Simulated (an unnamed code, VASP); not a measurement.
## Li2Se in VASP and in the unnamed code

Contents of INCAR:

```
SYSTEM = Li2Se
PREC = Accurate ; ENCUT = 750
EDIFF = 1E-6 ; ISMEAR = 0
SIGMA = 0.01 ; LREAL = .FALSE.
LASPH = .TRUE. ; NELM = 120
ALGO = Normal ; ISIF = 2
LWAVE = .FALSE. ; LCHARG = .TRUE.
LELF = .TRUE. ; LVHAR = .TRUE.
NBANDS = 13 ; GGA_COMPAT = .FALSE.
```

KPOINTS

```
Automatic mesh
0
G
  8 8 8
  0 0 0
```

POSCAR

```
Li2Se
1.0
    0.0000000000      2.9934587684      2.9934587684
    2.9934587684      0.0000000000      2.9934587684
    2.9934587684      2.9934587684      0.0000000000
Li Se
2 1
Direct
    0.2500000000      0.2500000000      0.2500000000
    0.7500000000      0.7500000000      0.7500000000
    0.0000000000      0.0000000000      0.0000000000
```

Input for the unnamed code:

```yaml
crystal:
  lattice:
    - [0.0, 2.9934587684, 2.9934587684]
    - [2.9934587684, 0.0, 2.9934587684]
    - [2.9934587684, 2.9934587684, 0.0]
  atoms:
    - { symbol: Li, position: [0.25, 0.25, 0.25] }
    - { symbol: Li, position: [0.75, 0.75, 0.75] }
    - { symbol: Se, position: [0.0, 0.0, 0.0] }
kpoints:
  mp_grid: { grid: [8, 8, 8] }
  band_path:
    path:
      - [0.0, 0.0, 0.0]
      - [0.5, 0.0, 0.5]
      - [0.625, 0.25, 0.625]
      - [0.375, 0.375, 0.75]
      - [0.5, 0.5, 0.5]
      - [0.5, 0.25, 0.75]
      - [0.0, 0.5, 0.5]
    npoints: 1
hamiltonian:
  xc: lda
scf:
  occupations: { method: fixed }
  n_extra_bands: 4
output:
  forces: true
  stress: true
  eigenvalues: true
  write_density: true
  write_potential: true
  elf: true
  volumetric_format: npy
```

Alike in both runs: task single point; functional LDA; k mesh 8 × 8 × 8; no spin polarisation.

|  | VASP | unnamed code |
| --- | --- | --- |
| version | VASP 6.6.1 | unnamed code |
| potentials or method | VASP PAW LDA potentials, release 64 (Li_sv, Se) | plane waves, PAW |
| plane-wave cutoff (eV) | 750 | 420 |
| occupations | gaussian, width 0.01 eV | fixed |
| valence electrons in the cell | 12 | 22 |

|  | VASP | unnamed code | unnamed code less VASP |
| --- | --- | --- | --- |
| gap on the k mesh at the Fermi level (eV) | 2.80 | 2.81 | +0.004 |
| pressure (GPa) | -2.4 | -2.3 | +0.01 |

LDA's correlation is that of Perdew and Zunger in VASP and of Perdew and Wang (1992) in the unnamed code. VASP's potentials hold 12 valence electrons a cell and the unnamed code's 22, so a difference there can come from the potentials and not from the codes.

How long it took:

- unnamed code: 1.2 s of wall time on 2 threads of an Arm Neoverse V1, started by `dft run input.yaml --threads 2 --pin off --max-ram 2211MiB --backend cpu --events-out ev --progress --plain --runs-dir out`.

Each run was timed once on a shared host, so it is rough. A time includes anything else that the run computed. The unnamed code was a development build.
